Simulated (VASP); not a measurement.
# BAs2 (Fm-3m) in VASP: single point with PBE

Aim: the single point of BAs2 with PBE.

Everything below comes from runs of VASP 6.6.1. Logs are shortened: lines on timing, memory, paths and dates and some standing lists are left out, and cuts for length are marked.

### Step 1. The cell of the first run

The structure is cubic, space group Fm-3m (No. 225). The conventional cell has a = 5.783 Å, b = 5.783 Å, c = 5.783 Å, α = 90.00°, β = 90.00°, γ = 90.00°. Within 3.3 Å of B (site symmetry m-3m) lie 8 As at 2.50 Å. As (site symmetry -43m) has 4 B at 2.50 Å and 6 As at 2.89 Å within 3.3 Å.

The cell was generated, and may not be a known phase.

### Step 2. Single point, PBE

INCAR reads:

```
PREC     = Accurate       # precision mode
ENCUT    = 500            # plane-wave cutoff, eV
EDIFF    = 1E-6           # SCF threshold, eV
ISMEAR   = 0              # smearing method
SIGMA    = 0.1            # smearing width, eV
LREAL    = F              # projectors in reciprocal space
LASPH    = T              # aspherical terms in the spheres
NELM     = 120            # most SCF steps
ALGO     = Normal         # electronic algorithm
ISIF     = 2              # what is computed and relaxed
LWAVE    = F              # write WAVECAR
LCHARG   = F              # write CHGCAR
GGA      = PE             # functional
NBANDS   = 14             # bands
GGA_COMPAT= F
```

KPOINTS reads:

```
regular mesh
0
Gamma
  6 6 6
```

POSCAR reads:

```
BAs2
1.0
    0.0000000000      2.8912723480      2.8912723480
    2.8912723480      0.0000000000      2.8912723480
    2.8912723480      2.8912723480      0.0000000000
B As
1 2
Direct
    0.0000000000      0.0000000000      0.0000000000
    0.2500000000      0.2500000000      0.2500000000
    0.7500000000      0.7500000000      0.7500000000
```

Potentials or basis: VASP PAW PBE potentials, release 64 (B, As).

The run is started by

```bash
> cat potpaw_PBE.64/B/POTCAR potpaw_PBE.64/As/POTCAR > POTCAR
> mpirun -np 1 vasp_std > vasp.out
```

OUTCAR:

```text
PREC = Accurate
   ENCUT = 500
   EDIFF = 1E-6
   ISMEAR = 0
   LREAL = F
   LASPH = T
   NELM = 120
   ISIF = 2
   GGA = PE

 ion  position               nearest neighbor table
   1  0.000  0.000  0.000-   3 2.50   3 2.50   3 2.50   2 2.50   2 2.50   2 2.50   3 2.50   2 2.50

   2  0.250  0.250  0.250-   1 2.50   1 2.50   1 2.50   1 2.50   3 2.89   3 2.89   3 2.89   3 2.89
                             3 2.89   3 2.89
   3  0.750  0.750  0.750-   1 2.50   1 2.50   1 2.50   1 2.50   2 2.89   2 2.89   2 2.89   2 2.89
                             2 2.89   2 2.89

  LATTYP: Found a face centered cubic cell.
 ALAT       =     5.7825446960

  Lattice vectors:

 A1 = (   0.0000000000,   2.8912723480,   2.8912723480)
 A2 = (   2.8912723480,   0.0000000000,   2.8912723480)
 A3 = (   2.8912723480,   2.8912723480,   0.0000000000)

Analysis of symmetry for initial positions (statically):
=====================================================================
 Subroutine PRICEL returns:
 Original cell was already a primitive cell.

 Routine SETGRP: Setting up the symmetry group for a
 face centered cubic supercell.

 Subroutine GETGRP returns: Found 48 space group operations
 (whereof 48 operations were pure point group operations)
 out of a pool of 48 trial point group operations.

The static configuration has the point symmetry O_h .

Analysis of symmetry for dynamics (positions and initial velocities):
=====================================================================
 Subroutine PRICEL returns:
 Original cell was already a primitive cell.

 Routine SETGRP: Setting up the symmetry group for a
 face centered cubic supercell.

 Subroutine GETGRP returns: Found 48 space group operations
 (whereof 48 operations were pure point group operations)
 out of a pool of 48 trial point group operations.

The dynamic configuration has the point symmetry O_h .

 Subroutine INISYM returns: Found 48 space group operations
 (whereof 48 operations are pure point group operations),
 and found     1 'primitive' translations

----------------------------------------------------------------------------------------

                                     Primitive cell

  volume of cell :      48.3389

  direct lattice vectors                    reciprocal lattice vectors
     0.000000000  2.891272348  2.891272348    -0.172934245  0.172934245  0.172934245
     2.891272348  0.000000000  2.891272348     0.172934245 -0.172934245  0.172934245
     2.891272348  2.891272348  0.000000000     0.172934245  0.172934245 -0.172934245
[... 90 lines left out ...]
   EMIN   =  10.00;   EMAX   =-10.00  energy-range for DOS
   EFERMI =   0.00;   METHOD = LEGACY
   ISMEAR =     0;   SIGMA  =   0.10  broadening in eV -4-tet -1-fermi 0-gaus
   EFERMI_NEDOS =   21; number of points for ismear=-14 and -15
   IALGO  =     38    algorithm
   IMIX   =      4    mixing-type and parameters
     AMIX     =   0.40;   BMIX     =  1.00
     AMIX_MAG =   1.60;   BMIX_MAG =  1.00
  volume/ion in A,a.u.               =      16.11       108.74
  Fermi-wavevector in a.u.,A,eV,Ry     =   1.056713  1.996898 15.192834  1.116642
  Thomas-Fermi vector in A             =   2.191959
   LORBIT       =      0    0 simple, 1 ext, 2 COOP (PROOUT), +10 PAW based schemes
   GGA     = PE    functional components
   LHFCALC =     F    Hartree Fock is set to
   AEXX    =    0.0000 exact exchange contribution
   IVDW    =     0    specifies the selected vdW correction
   LEPSILON=     F    determine dielectric tensor
   LRPA    =     F    only Hartree local field effects (RPA)
 non-spin polarized calculation
 Gauss-broadening in eV      SIGMA  =   0.10
  energy-cutoff  :      500.00
  volume of cell :       48.34
 maximum number of plane-waves:      1243
 NGX is ok and might be reduce to    30

 number of electron      12.9999999 magnetization

 Free energy of the ion-electron system (eV)
  ---------------------------------------------------
  ext. energy  EPLUGINS =         0.00000000
  ---------------------------------------------------
  free energy    TOTEN  =       -12.97081225 eV

  energy without entropy =      -12.96524913  energy(sigma->0) =      -12.96803069

 E-fermi :   6.2267     XC(G=0): -10.6006

 val. band max:        6.2152196809   @ k =  -0.3333   0.5000   0.1667
 cond. band min:       6.3990888179   @ k =   0.1667   0.1667   0.0000
 fundamental gap:      0.1838691370
 Fermi energy:         6.2267287135

 k-point     1 :       0.0000    0.0000    0.0000
  band No.  band energies     occupation
      1      -9.0495      2.00000
      2      -0.7922      2.00000
      3       3.4743      2.00000
      4       3.4743      2.00000
      5       3.4743      2.00000
      6       4.7183      2.00000
      7       4.7183      2.00000
      8       4.7183      2.00000
      9       5.0135      2.00000
     10       9.4620      0.00000
     11       9.4620      0.00000
     12       9.4620      0.00000
     13      12.7366      0.00000
     14      12.7366      0.00000
[... 241 lines left out ...]
      1      -5.8022      2.00000
      2      -4.5596      2.00000
      3      -2.8019      2.00000
      4      -0.3337      2.00000
      5       2.3554      2.00000
      6       6.0420      1.99102
      7       6.2152      1.12929
      8       9.3654      0.00000
      9      10.3933      0.00000
     10      11.3414      0.00000
     11      11.3501      0.00000
     12      11.4280      0.00000
     13      15.5495      0.00000
     14      17.5468      0.00000

------------------------ aborting loop because EDIFF is reached ----------------------------------------

  FORCE on cell =-STRESS in cart. coord.  units (eV):
  Direction    XX          YY          ZZ          XY          YZ          ZX
  --------------------------------------------------------------------------------------
  -------------------------------------------------------------------------------------
  Total        0.0300201      0.0300201      0.0300201      0.0000000      0.0000000     -0.0000000
  in kB        0.9950056      0.9950056      0.9950056      0.0000000      0.0000000     -0.0000000
  external PRESSURE =       0.9950056 kB  Pullay stress =       0.0000000 kB

 VOLUME and BASIS-vectors are now :
 -----------------------------------------------------------------------------
  energy-cutoff  :      500.00
  volume of cell :       48.34
      direct lattice vectors                 reciprocal lattice vectors
     0.000000000  2.891272348  2.891272348    -0.172934245  0.172934245  0.172934245
     2.891272348  0.000000000  2.891272348     0.172934245 -0.172934245  0.172934245
     2.891272348  2.891272348  0.000000000     0.172934245  0.172934245 -0.172934245

 POSITION                                       TOTAL-FORCE (eV/Angst)
 -----------------------------------------------------------------------------------
      0.00000      0.00000      0.00000        -0.000000      0.000000      0.000000
      1.44564      1.44564      1.44564        -0.000000     -0.000000     -0.000000
      4.33691      4.33691      4.33691         0.000000      0.000000      0.000000
 -----------------------------------------------------------------------------------
    total drift:                               -0.000000      0.000000      0.000000

  FREE ENERGIE OF THE ION-ELECTRON SYSTEM (eV)
  ---------------------------------------------------
  free  energy   TOTEN  =       -12.9708122533 eV

  energy  without entropy=      -12.9652491301  energy(sigma->0) =      -12.96803069
```

Run time: 11 s. Hardware: 1 thread of Intel Xeon 8481C, shared host; peak memory 0.17 GiB.

Results:

* Free energy: -12.9708 eV
* Pressure: 0.1 GPa
* Band gap on the k mesh: zero (an odd number of electrons rules out a gap without spin polarisation)

Caveat: an odd number of electrons without spin polarisation forces a metal; a magnetic or distorted state may lie lower.

The gap in the log of VASP goes by the Fermi energy; the results here count the filled bands.